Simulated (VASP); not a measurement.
# CuSi16 (a cell with a defect) in VASP: single point with RPBE

Aim: the single point of CuSi16 (a cell with a defect) with RPBE.

All numbers are computed with VASP 6.6.1; they aren't measurements. Logs are shortened: lines on timing, memory, paths and dates and some standing lists are left out, and cuts for length are marked.

## (1) The cell of the first run

The cell holds a defect, 17 atoms: a = 7.683 Å, b = 7.683 Å, c = 7.683 Å, α = 60.00°, β = 60.00°, γ = 60.00°.

## (2) Single point, RPBE, collinear spin

INCAR reads:

```
PREC = Accurate
ENCUT = 520
EDIFF = 1E-6
ISMEAR = -1
SIGMA = 0.05
LREAL = Auto
LASPH = T
NELM = 150
ALGO = Normal
ISIF = 2
LWAVE = F
LCHARG = T
ISPIN = 2
MAGMOM = 0 0 0 0 0 0 0 0 0 0 0 0 0 0 0 0 1
LORBIT = 11
LMAXMIX = 4
GGA = RP
LELF = T
LVHAR = T
NBANDS = 56
```

KPOINTS reads:

```
Automatic mesh
0
Gamma
  3 3 3
```

POSCAR reads:

```
CuSi16
1.0
    0.0000000000      5.4327900000      5.4327900000
    5.4327900000      0.0000000000      5.4327900000
    5.4327900000      5.4327900000      0.0000000000
Si Cu
16 1
Direct
    0.0070380000      0.9981140000      0.9960460000
    0.5020310000      0.4970070000      0.5001340000
    0.1292350000      0.1228750000      0.1212340000
    0.6215200000      0.6277970000      0.6215610000
    0.0081900000      0.9967930000      0.4984350000
    0.4991170000      0.5019360000      0.0016920000
    0.1280450000      0.1256860000      0.6211210000
    0.6276400000      0.6234290000      0.1265310000
    0.0024910000      0.5007660000      0.9957310000
    0.5014570000      0.9987750000      0.5012970000
    0.1267760000      0.6263940000      0.1213910000
    0.6243810000      0.1274880000      0.6242180000
    0.5017670000      0.0012130000      0.0018610000
    0.9982980000      0.4981140000      0.5008560000
    0.6269840000      0.1214730000      0.1266200000
    0.1219180000      0.6279330000      0.6236030000
    0.3137960000      0.3179260000      0.3091990000
```

Potentials or basis: VASP PAW PBE potentials, release 64 (Si, Cu).

Started as:

```
$ cat potpaw_PBE.64/Si/POTCAR potpaw_PBE.64/Cu/POTCAR > POTCAR
$ mpirun -np 1 vasp_std > vasp.out
```

OUTCAR:

```text
PREC = Accurate
   ENCUT = 520
   EDIFF = 1E-6
   ISMEAR = -1
   LREAL = Auto
   LASPH = T
   NELM = 150
   ISIF = 2
   ISPIN = 2
   LORBIT = 11
   GGA = RP

 ion  position               nearest neighbor table
   1  0.007  0.998  0.996-  11 2.33   3 2.33   7 2.35  15 2.38
   2  0.502  0.497  0.500-  12 2.32   4 2.33   8 2.34  16 2.38
   3  0.129  0.123  0.121-   1 2.33  13 2.34   5 2.37   9 2.37
   4  0.622  0.628  0.622-  10 2.33   2 2.33  14 2.36   6 2.38
   5  0.008  0.997  0.498-  16 2.31   7 2.33   3 2.37  12 2.41
   6  0.499  0.502  0.002-  17 2.22  11 2.34   8 2.35   4 2.38  15 2.39
   7  0.128  0.126  0.621-  17 2.26   5 2.33  14 2.34  10 2.34   1 2.35
   8  0.628  0.623  0.127-   2 2.34   6 2.35   9 2.35  13 2.37
   9  0.002  0.501  0.996-  16 2.33   8 2.35  11 2.36   3 2.37
  10  0.501  0.999  0.501-  17 2.29   4 2.33   7 2.34  12 2.35  15 2.35
  11  0.127  0.626  0.121-  17 2.24   1 2.33   6 2.34   9 2.36  14 2.38
  12  0.624  0.127  0.624-   2 2.32  10 2.35  13 2.37   5 2.41
  13  0.502  0.001  0.002-  15 2.32   3 2.34  12 2.37   8 2.37
  14  0.998  0.498  0.501-  17 2.25   7 2.34  16 2.36   4 2.36  11 2.38
  15  0.627  0.121  0.127-  17 2.27  13 2.32  10 2.35   1 2.38   6 2.39
  16  0.122  0.628  0.624-   5 2.31   9 2.33  14 2.36   2 2.38
  17  0.314  0.318  0.309-   6 2.22  11 2.24  14 2.25   7 2.26  15 2.27  10 2.29

  LATTYP: Found a face centered cubic cell.
 ALAT       =    10.8655800000

  Lattice vectors:

 A1 = (   0.0000000000,   5.4327900000,   5.4327900000)
 A2 = (   5.4327900000,   0.0000000000,   5.4327900000)
 A3 = (   5.4327900000,   5.4327900000,   0.0000000000)

Analysis of symmetry for initial positions (statically):
=====================================================================
 Subroutine PRICEL returns:
 Original cell was already a primitive cell.

 Routine SETGRP: Setting up the symmetry group for a
 face centered cubic supercell.

 Subroutine GETGRP returns: Found  1 space group operations
 (whereof  1 operations were pure point group operations)
 out of a pool of 48 trial point group operations.

The static configuration has the point symmetry C_1 .

Analysis of symmetry for dynamics (positions and initial velocities):
=====================================================================
 Subroutine PRICEL returns:
 Original cell was already a primitive cell.

 Routine SETGRP: Setting up the symmetry group for a
 face centered cubic supercell.

 Subroutine GETGRP returns: Found  1 space group operations
 (whereof  1 operations were pure point group operations)
 out of a pool of 48 trial point group operations.

The dynamic configuration has the point symmetry C_1 .

Analysis of structural, dynamic, and magnetic symmetry:
=====================================================================
 Subroutine PRICEL returns:
 Original cell was already a primitive cell.

 Routine SETGRP: Setting up the symmetry group for a
 face centered cubic supercell.

 Subroutine GETGRP returns: Found  1 space group operations
 (whereof  1 operations were pure point group operations)
 out of a pool of 48 trial point group operations.

The overall configuration has the point symmetry C_1 .

 Subroutine INISYM returns: Found  1 space group operations
 (whereof  1 operations are pure point group operations),
 and found     1 'primitive' translations

----------------------------------------------------------------------------------------

                                     Primitive cell

  volume of cell :     320.6998

  direct lattice vectors                    reciprocal lattice vectors
     0.000000000  5.432790000  5.432790000    -0.092033743  0.092033743  0.092033743
     5.432790000  0.000000000  5.432790000     0.092033743 -0.092033743  0.092033743
     5.432790000  5.432790000  0.000000000     0.092033743  0.092033743 -0.092033743

  length of vectors
     7.683125300  7.683125300  7.683125300     0.159407119  0.159407119  0.159407119

  position of ions in fractional coordinates (direct lattice)
     0.007038000  0.998114000  0.996046000
     0.502031000  0.497007000  0.500134000
     0.129235000  0.122875000  0.121234000
     0.621520000  0.627797000  0.621561000
     0.008190000  0.996793000  0.498435000
[... 79 lines left out ...]
   dimension x,y,z NGXF=   120 NGYF=  120 NGZF=  120
   ions per type =              16   1
   NGX,Y,Z   is equivalent  to a cutoff of  12.98, 12.98, 12.98 a.u.
   NGXF,Y,Z  is equivalent  to a cutoff of  25.97, 25.97, 25.97 a.u.
 SYSTEM =  unknown system
   PREC   = accura    normal or accurate (medium, high low for compatibility)
   ISTART =      0    job   : 0-new  1-cont  2-samecut
   ICHARG =      2    charge: 1-file 2-atom 10-const
   ISPIN  =      2    spin polarized calculation?
   LNONCOLLINEAR =      F non collinear calculations
   LSORBIT =      F    spin-orbit coupling
   LASPH  =      T    aspherical Exc in radial PAW
   ENCUT  =  520.0 eV  38.22 Ry    6.18 a.u.  14.29 14.29 14.29*2*pi/ulx,y,z
   NELM   =    150;   NELMIN=  2; NELMDL= -5     # of ELM steps
   EDIFF  = 0.1E-05   stopping-criterion for ELM
   LREAL  =      T    real-space projection
   EDIFFG = 0.1E-04   stopping-criterion for IOM
   NSW    =      0    number of steps for IOM
   IBRION =     -1    ionic relax: 0-MD 1-quasi-New 2-CG
   NFREE  =      0    steps in history (QN), initial steepest desc. (CG)
   ISIF   =      2    stress and relaxation
   ISYM   =      2    0-nonsym 1-usesym 2-fastsym
   POTIM  = 0.5000    time-step for ionic-motion
   TEBEG  =    0.0;   TEEND  =   0.0 temperature during run
   PSTRESS=    0.0 pullay stress
   NELECT =      75.0000    total number of electrons
   NUPDOWN=      -1.0000    fix difference up-down
   EMIN   =  10.00;   EMAX   =-10.00  energy-range for DOS
   EFERMI =   0.00;   METHOD = LEGACY
   ISMEAR =    -1;   SIGMA  =   0.05  broadening in eV -4-tet -1-fermi 0-gaus
   EFERMI_NEDOS =   21; number of points for ismear=-14 and -15
   IALGO  =     38    algorithm
   IMIX   =      4    mixing-type and parameters
     AMIX     =   0.40;   BMIX     =  1.00
     AMIX_MAG =   1.60;   BMIX_MAG =  1.00
  volume/ion in A,a.u.               =      18.86       127.31
  Fermi-wavevector in a.u.,A,eV,Ry     =   1.008623  1.906022 13.841492  1.017321
  Thomas-Fermi vector in A             =   2.141502
   LORBIT       =     11    0 simple, 1 ext, 2 COOP (PROOUT), +10 PAW based schemes
   GGA     = RP    functional components
   LHFCALC =     F    Hartree Fock is set to
   AEXX    =    0.0000 exact exchange contribution
   IVDW    =     0    specifies the selected vdW correction
   LEPSILON=     F    determine dielectric tensor
   LRPA    =     F    only Hartree local field effects (RPA)
 spin polarized calculation
  energy-cutoff  :      520.00
  volume of cell :      320.70
 maximum number of plane-waves:      8657
 NGX is ok and might be reduce to    60

 number of electron      75.0000001 magnetization      -0.0004084

 number of electron      75.0000001 magnetization       0.0000305

 Free energy of the ion-electron system (eV)
  ---------------------------------------------------
  ext. energy  EPLUGINS =         0.00000000
  ---------------------------------------------------
  free energy    TOTEN  =       -83.29855203 eV

  energy without entropy =      -83.27041561  energy(sigma->0) =      -83.28448382

 E-fermi :   6.8438     XC(G=0):  -9.5882

 val. band max:        6.8351115005   @ k =   0.0000   0.3333   0.0000
 cond. band min:       6.9810423180   @ k =   0.0000   0.0000   0.0000
 fundamental gap:      0.1459308175
 Fermi energy:         6.8438452522

 spin component 1

 k-point     1 :       0.0000    0.0000    0.0000
  band No.  band energies     occupation
      1      -6.0083      1.00000
      2      -3.7068      1.00000
      3      -3.6479      1.00000
      4      -3.6211      1.00000
      5      -3.3499      1.00000
      6      -2.1036      1.00000
[... 717 lines left out ...]
     48       9.8753      0.00000
     49       9.9656      0.00000
 Fermi energy:         6.8438452522

 spin component 2

 k-point     1 :       0.0000    0.0000    0.0000
  band No.  band energies     occupation
      1      -6.0083      1.00000
      2      -3.7068      1.00000
      3      -3.6479      1.00000
      4      -3.6211      1.00000
      5      -3.3499      1.00000
      6      -2.1036      1.00000
[... 717 lines left out ...]
     48       9.8753      0.00000
     49       9.9656      0.00000
 [bands above 49 left out]

------------------------ aborting loop because EDIFF is reached ----------------------------------------

  FORCE on cell =-STRESS in cart. coord.  units (eV):
  Direction    XX          YY          ZZ          XY          YZ          ZX
  --------------------------------------------------------------------------------------
  -------------------------------------------------------------------------------------
  Total       13.9297071     13.7274852     14.4585379     -2.0476192     -2.3955814     -0.9724048
  in kB       69.5911188     68.5808426     72.2330929    -10.2296560    -11.9680327     -4.8580159
  external PRESSURE =      70.1350181 kB  Pullay stress =       0.0000000 kB

 VOLUME and BASIS-vectors are now :
 -----------------------------------------------------------------------------
  energy-cutoff  :      520.00
  volume of cell :      320.70
      direct lattice vectors                 reciprocal lattice vectors
     0.000000000  5.432790000  5.432790000    -0.092033743  0.092033743  0.092033743
     5.432790000  0.000000000  5.432790000     0.092033743 -0.092033743  0.092033743
     5.432790000  5.432790000  0.000000000     0.092033743  0.092033743 -0.092033743

 POSITION                                       TOTAL-FORCE (eV/Angst)
 -----------------------------------------------------------------------------------
     10.83385      5.44954      5.46078         0.411781     -0.068824      0.031546
      5.41726      5.44455      5.42756         0.176613     -0.498030     -0.173374
      1.32619      1.36075      1.36966         0.407697      0.137571      0.150933
      6.78750      6.75340      6.78728        -0.162225      0.304281     -0.370056
      8.12326      2.75239      5.45986         0.247771     -0.724065     -0.234819
      2.73611      2.72079      5.43851        -0.725581     -0.255464      1.982529
[... 9 lines left out ...]
      6.79933      4.05026      4.07378        -0.371046      0.297690      0.023037
      3.40704      3.38460      3.43201        -0.045252      0.368078     -0.226061
 -----------------------------------------------------------------------------------
    total drift:                               -0.002966      0.004840      0.004802

  FREE ENERGIE OF THE ION-ELECTRON SYSTEM (eV)
  ---------------------------------------------------
  free  energy   TOTEN  =       -83.2985520256 eV

  energy  without entropy=      -83.2704156108  energy(sigma->0) =      -83.28448382

 total charge

# of ion       s       p       d       tot
------------------------------------------
    1        0.762   0.921   0.000   1.683
    2        0.753   0.949   0.000   1.702
    3        0.753   0.943   0.000   1.696
    4        0.763   0.920   0.000   1.683
    5        0.752   0.939   0.000   1.692
    6        0.745   0.968   0.000   1.713
[... 9 lines left out ...]
   16        0.753   0.943   0.000   1.696
   17        0.548   0.575   9.239  10.362
--------------------------------------------------
tot         12.555  15.771   9.239  37.566

 magnetization (x)

# of ion       s       p       d       tot
------------------------------------------
    1       -0.000  -0.000   0.000  -0.000
    2       -0.000  -0.000   0.000  -0.000
    3       -0.000  -0.000   0.000  -0.000
    4       -0.000  -0.000   0.000  -0.000
    5       -0.000  -0.000   0.000  -0.000
    6       -0.000   0.000   0.000   0.000
[... 9 lines left out ...]
   16       -0.000  -0.000   0.000  -0.000
   17        0.000   0.000   0.000   0.000
--------------------------------------------------
tot         -0.000  -0.000   0.000  -0.000
```

Wall time 38 min (1 thread of AMD EPYC (Zen 3), shared host); peak memory 0.78 GiB.

What came out:

| Quantity | Value |
| --- | --- |
| Free energy | -83.2986 eV |
| Pressure | 7.0 GPa |
| Largest force | 2.127 eV/Å |
| Net moment | 0.00 μB per cell |
| Valence electrons inside the program's atomic spheres | Si 1.68, 1.70, 1.69, 1.71, 1.72 (each value once); Cu 10.36 |

Forces on the atoms (eV/Å):
```
Si   0.412 -0.069  0.032
Si   0.177 -0.498 -0.173
Si   0.408  0.138  0.151
Si  -0.162  0.304 -0.370
Si   0.248 -0.724 -0.235
Si  -0.726 -0.255  1.983
Si   0.301  0.393 -1.665
Si   0.052 -0.148  0.221
Si   0.029  0.092 -0.186
Si  -0.144  1.325 -0.003
Si   0.328 -1.629 -0.021
Si  -0.304  0.666  0.030
Si  -0.499 -0.117 -0.125
Si   1.708 -0.481 -0.071
Si  -1.410  0.338  0.635
Si  -0.371  0.298  0.023
Cu  -0.045  0.368 -0.226
```

Caveat: the PAW data sets were made with another functional, which shifts forces and pressure a little.
